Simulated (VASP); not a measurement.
# WSe2 in VASP: single point with PBEsol+D3(BJ)

Aim: the single point of WSe2 with PBEsol+D3(BJ).

Everything below comes from runs of VASP 6.6.1. Logs are shortened: lines on timing, memory, paths and dates and some standing lists are left out, and cuts for length are marked.

**1. The cell of the first run**

The cell holds a slab with vacuum, 3 atoms: a = 3.280 Å, b = 3.280 Å, c = 24.420 Å, α = 90.00°, β = 90.00°, γ = 120.00°.

**2. Single point, PBEsol+D3(BJ)**

INCAR reads:

```
PREC = Accurate ; ENCUT = 400
EDIFF = 1E-6 ; ISMEAR = 0
SIGMA = 0.04 ; LREAL = F
LASPH = T ; NELM = 120
ALGO = Normal ; ISIF = 2
LWAVE = F ; LCHARG = F
LDIPOL = T ; IDIPOL = 3
DIPOL = 0.5 0.5 0.387 ; GGA = PS
IVDW = 12 ; NBANDS = 20
GGA_COMPAT = F ; NELMDL = -8
```

KPOINTS reads:

```
regular mesh
0
Gamma
  12 12 1
```

POSCAR reads:

```
WSe2
1.0
    3.2803609098      0.0000000000      0.0000000000
   -1.6401804549      2.8408758815      0.0000000000
    0.0000000000      0.0000000000     24.4200000000
Se W
2 1
Direct
    0.6666666667      0.3333333333      0.3184530270
    0.6666666667      0.3333333333      0.4546836868
    0.3333333333      0.6666666667      0.3866054812
```

Potentials or basis: VASP PAW PBE potentials, release 64 (Se, W_sv).

Run with:

```
$ cat potpaw_PBE.64/Se/POTCAR potpaw_PBE.64/W_sv/POTCAR > POTCAR
$ mpirun -np 1 vasp_std > vasp.out
```

OUTCAR:

```text
PREC = Accurate
   ENCUT = 400
   EDIFF = 1E-6
   ISMEAR = 0
   LREAL = F
   LASPH = T
   NELM = 120
   ISIF = 2
   GGA = PS
   IVDW = 12
   NELMDL = -8
 IVDW          = 12

 ion  position               nearest neighbor table
   1  0.667  0.333  0.318-   3 2.52   3 2.52   3 2.52
   2  0.667  0.333  0.455-   3 2.52   3 2.52   3 2.52
   3  0.333  0.667  0.387-   2 2.52   2 2.52   2 2.52   1 2.52   1 2.52   1 2.52

  LATTYP: Found a hexagonal cell.
 ALAT       =     3.2803609098
 C/A-ratio  =     7.4443028287

  Lattice vectors:

 A1 = (   3.2803609098,   0.0000000000,   0.0000000000)
 A2 = (  -1.6401804549,   2.8408758815,   0.0000000000)
 A3 = (   0.0000000000,   0.0000000000,  24.4200000000)

Analysis of symmetry for initial positions (statically):
=====================================================================
 Subroutine PRICEL returns:
 Original cell was already a primitive cell.

 Routine SETGRP: Setting up the symmetry group for a
 hexagonal supercell.

 Subroutine GETGRP returns: Found  6 space group operations
 (whereof  6 operations were pure point group operations)
 out of a pool of 24 trial point group operations.

The static configuration has the point symmetry C_3v.

Analysis of symmetry for dynamics (positions and initial velocities):
=====================================================================
 Subroutine PRICEL returns:
 Original cell was already a primitive cell.

 Routine SETGRP: Setting up the symmetry group for a
 hexagonal supercell.

 Subroutine GETGRP returns: Found  6 space group operations
 (whereof  6 operations were pure point group operations)
 out of a pool of 24 trial point group operations.

The dynamic configuration has the point symmetry C_3v.

 Subroutine INISYM returns: Found  6 space group operations
 (whereof  6 operations are pure point group operations),
 and found     1 'primitive' translations

----------------------------------------------------------------------------------------

                                     Primitive cell

  volume of cell :     227.5724

  direct lattice vectors                    reciprocal lattice vectors
     3.280360910  0.000000000  0.000000000     0.304844506  0.176002057  0.000000000
    -1.640180455  2.840875882  0.000000000     0.000000000  0.352004115  0.000000000
     0.000000000  0.000000000 24.420000000     0.000000000  0.000000000  0.040950041

  length of vectors
     3.280360910  3.280360910 24.420000000     0.352004115  0.352004115  0.040950041

  position of ions in fractional coordinates (direct lattice)
     0.666666667  0.333333333  0.318453027
     0.666666667  0.333333333  0.454683687
     0.333333333  0.666666667  0.386605481

  ion indices of the primitive-cell ions
   primitive index   ion index
                 1           1
                 2           2
                 3           3

----------------------------------------------------------------------------------------

 KPOINTS: regular mesh

Automatic generation of k-mesh.
 Grid dimensions read from file:
 generate k-points for:   12   12    1

 Generating k-lattice:

  Cartesian coordinates                     Fractional coordinates (reciprocal lattice)
     0.025403709  0.014666838  0.000000000     0.083333333 -0.000000000  0.000000000
     0.000000000  0.029333676  0.000000000     0.000000000  0.083333333  0.000000000
     0.000000000  0.000000000  0.040950041     0.000000000  0.000000000  1.000000000

  Length of vectors
     0.029333676  0.029333676  0.040950041

  Shift w.r.t. Gamma in fractional coordinates (k-lattice)
     0.000000000  0.000000000  0.000000000

 Subroutine IBZKPT returns following result:
 ===========================================

 Found     19 irreducible k-points:

 Following reciprocal coordinates:
            Coordinates               Weight
  0.000000  0.000000  0.000000      1.000000
  0.083333  0.000000  0.000000      6.000000
  0.166667 -0.000000  0.000000      6.000000
  0.250000  0.000000  0.000000      6.000000
  0.333333 -0.000000  0.000000      6.000000
  0.416667 -0.000000  0.000000      6.000000
[... 11 lines left out ...]
  0.333333  0.250000  0.000000     12.000000
  0.333333  0.333333  0.000000      2.000000
   k-points           NKPTS =     19   k-points in BZ     NKDIM =     19   number of bands    NBANDS=     20
   number of dos      NEDOS =    301   number of ions     NIONS =      3
   total plane-waves  NPLWV =  92160
   dimension x,y,z NGX =    24 NGY =   24 NGZ =  160
   dimension x,y,z NGXF=    48 NGYF=   48 NGZF=  320
   ions per type =               2   1
   NGX,Y,Z   is equivalent  to a cutoff of  12.16, 12.16, 10.89 a.u.
   NGXF,Y,Z  is equivalent  to a cutoff of  24.33, 24.33, 21.78 a.u.
 SYSTEM =  unknown system
   PREC   = accura    normal or accurate (medium, high low for compatibility)
   ISTART =      0    job   : 0-new  1-cont  2-samecut
   ICHARG =      2    charge: 1-file 2-atom 10-const
   ISPIN  =      1    spin polarized calculation?
   LNONCOLLINEAR =      F non collinear calculations
   LSORBIT =      F    spin-orbit coupling
   LASPH  =      T    aspherical Exc in radial PAW
   ENCUT  =  400.0 eV  29.40 Ry    5.42 a.u.   5.35  5.35 39.82*2*pi/ulx,y,z
   NELM   =    120;   NELMIN=  2; NELMDL= -8     # of ELM steps
   EDIFF  = 0.1E-05   stopping-criterion for ELM
   LREAL  =      F    real-space projection
   EDIFFG = 0.1E-04   stopping-criterion for IOM
   NSW    =      0    number of steps for IOM
   IBRION =     -1    ionic relax: 0-MD 1-quasi-New 2-CG
   NFREE  =      0    steps in history (QN), initial steepest desc. (CG)
   ISIF   =      2    stress and relaxation
   ISYM   =      2    0-nonsym 1-usesym 2-fastsym
   POTIM  = 0.5000    time-step for ionic-motion
   TEBEG  =    0.0;   TEEND  =   0.0 temperature during run
   PSTRESS=    0.0 pullay stress
   NELECT =      26.0000    total number of electrons
   NUPDOWN=      -1.0000    fix difference up-down
   EMIN   =  10.00;   EMAX   =-10.00  energy-range for DOS
   EFERMI =   0.00;   METHOD = LEGACY
   ISMEAR =     0;   SIGMA  =   0.04  broadening in eV -4-tet -1-fermi 0-gaus
   EFERMI_NEDOS =   21; number of points for ismear=-14 and -15
   IALGO  =     38    algorithm
   IMIX   =      4    mixing-type and parameters
     AMIX     =   0.40;   BMIX     =  1.00
     AMIX_MAG =   1.60;   BMIX_MAG =  1.00
  volume/ion in A,a.u.               =      75.86       511.91
  Fermi-wavevector in a.u.,A,eV,Ry     =   0.794376  1.501153  8.585728  0.631033
  Thomas-Fermi vector in A             =   1.900496
   LORBIT       =      0    0 simple, 1 ext, 2 COOP (PROOUT), +10 PAW based schemes
   GGA     = PS    functional components
   LHFCALC =     F    Hartree Fock is set to
   AEXX    =    0.0000 exact exchange contribution
   IVDW    =    12    specifies the selected vdW correction
   LEPSILON=     F    determine dielectric tensor
   LRPA    =     F    only Hartree local field effects (RPA)
 non-spin polarized calculation
 Gauss-broadening in eV      SIGMA  =   0.04
  energy-cutoff  :      400.00
  volume of cell :      227.57
 maximum number of plane-waves:      4183
 NGX is ok and might be reduce to    24
   NGX = 11   NGY = 11   NGZ = 79

 dipolmoment           0.000000      0.000000     -0.000025 electrons x Angstroem

 number of electron      25.9999997 magnetization

 dipolmoment           0.000000      0.000000      0.000089 electrons x Angstroem

 Free energy of the ion-electron system (eV)
  ---------------------------------------------------
  ext. energy  EPLUGINS =         0.00000000
  ---------------------------------------------------
  free energy    TOTEN  =       -23.23247342 eV

  energy without entropy =      -23.23247342  energy(sigma->0) =      -23.23247342

 E-fermi :  -2.0229     XC(G=0):  -3.3092

 val. band max:       -2.2294658482   @ k =   0.3333   0.3333   0.0000
 cond. band min:      -0.5940829979   @ k =   0.3333   0.3333   0.0000
 fundamental gap:      1.6353828503
 Fermi energy:        -2.0228715234

 k-point     1 :       0.0000    0.0000    0.0000
  band No.  band energies     occupation
      1     -76.1745      2.00000
      2     -40.4344      2.00000
      3     -40.2958      2.00000
      4     -40.2958      2.00000
      5     -17.1154      2.00000
      6     -15.7907      2.00000
[... 12 lines left out ...]
     19       2.6429      0.00000
     20       2.9642      0.00000

 k-point     2 :       0.0833    0.0000    0.0000
  band No.  band energies     occupation
      1     -76.1738      2.00000
      2     -40.4312      2.00000
      3     -40.3124      2.00000
      4     -40.2997      2.00000
      5     -17.0081      2.00000
      6     -15.7379      2.00000
[... 12 lines left out ...]
     19       2.7818      0.00000
     20       3.1829      0.00000

 k-point     3 :       0.1667   -0.0000    0.0000
  band No.  band energies     occupation
      1     -76.1718      2.00000
      2     -40.4225      2.00000
      3     -40.3575      2.00000
      4     -40.3102      2.00000
      5     -16.7004      2.00000
      6     -15.5871      2.00000
[... 12 lines left out ...]
     19       3.1745      0.00000
     20       3.6236      0.00000

 k-point     4 :       0.2500    0.0000    0.0000
  band No.  band energies     occupation
      1     -76.1690      2.00000
      2     -40.4184      2.00000
      3     -40.4105      2.00000
      4     -40.3246      2.00000
      5     -16.2371      2.00000
      6     -15.3624      2.00000
[... 314 lines left out ...]
 k-point    18 :       0.3333    0.2500    0.0000
  band No.  band energies     occupation
      1     -76.1626      2.00000
      2     -40.4967      2.00000
      3     -40.4233      2.00000
      4     -40.3823      2.00000
      5     -14.8409      2.00000
      6     -14.6906      2.00000
[... 12 lines left out ...]
     19       4.9295      0.00000
     20       6.2529      0.00000

 k-point    19 :       0.3333    0.3333    0.0000
  band No.  band energies     occupation
      1     -76.1622      2.00000
      2     -40.4781      2.00000
      3     -40.4521      2.00000
      4     -40.3807      2.00000
      5     -14.7489      2.00000
      6     -14.6423      2.00000
[... 12 lines left out ...]
     19       4.2757      0.00000
     20       6.4994      0.00000

------------------------ aborting loop because EDIFF is reached ----------------------------------------

 vacuum level on the upper side and lower side of the slab       (xc-potential included)        -0.008        -0.010

 Edisp (eV)   -0.85661

 E8    (eV) :    -0.5973

  FORCE on cell =-STRESS in cart. coord.  units (eV):
  Direction    XX          YY          ZZ          XY          YZ          ZX
  --------------------------------------------------------------------------------------
  -------------------------------------------------------------------------------------
  Total      -0.90338    -0.90338     0.29784     0.00000     0.00000     0.00000
  in kB      -6.36004    -6.36004     2.09687     0.00000     0.00000     0.00000
  external pressure =       -3.54 kB  Pullay stress =        0.00 kB

 VOLUME and BASIS-vectors are now :
 -----------------------------------------------------------------------------
  energy-cutoff  :      400.00
  volume of cell :      227.57
      direct lattice vectors                 reciprocal lattice vectors
     3.280360910  0.000000000  0.000000000     0.304844506  0.176002057  0.000000000
    -1.640180455  2.840875882  0.000000000     0.000000000  0.352004115  0.000000000
     0.000000000  0.000000000 24.420000000     0.000000000  0.000000000  0.040950041

 POSITION                                       TOTAL-FORCE (eV/Angst)
 -----------------------------------------------------------------------------------
      1.64018      0.94696      7.77662         0.000000      0.000000     -0.085806
      1.64018      0.94696     11.10338        -0.000000     -0.000000      0.112890
     -0.00000      1.89392      9.44091        -0.000000      0.000000     -0.027084
 -----------------------------------------------------------------------------------
    total drift:                                0.000000     -0.000000      0.000238

  FREE ENERGIE OF THE ION-ELECTRON SYSTEM (eV)
  ---------------------------------------------------
  free  energy   TOTEN  =       -24.0890815865 eV

  energy  without entropy=      -24.0890815865  energy(sigma->0) =      -24.08908159

 vacuum level on the upper side and lower side of the slab         2.886         2.890
```

Wall time 86 s (1 thread of Intel Xeon 8481C, shared host); peak memory 0.3 GiB.

Results:

```yaml
Free_energy: -24.0891 eV
Largest_force: 0.113 eV/Å
Band_gap_on_the_k_mesh: 1.64 eV
Dispersion_energy_per_atom: -0.286 eV
```

Forces in eV/Å, atoms in the order of the input:
```
Se   0.000  0.000 -0.086
Se   0.000  0.000  0.113
W    0.000  0.000 -0.027
```

Levels at points of the mesh, in eV from the valence-band top:
```
           k point  band 11  band 12  band 13  band 14  band 15  band 16
(0.00, 0.00, 0.00)    -1.22    -1.22    -0.35     3.04     3.04     3.26
(0.50, 0.00, 0.00)    -2.14    -1.01    -0.89     2.49     2.85     3.78
```

Caveat: the PAW data sets were made with another functional, which shifts forces and pressure a little; spin-orbit coupling is left out, which moves the levels of the heavy elements.
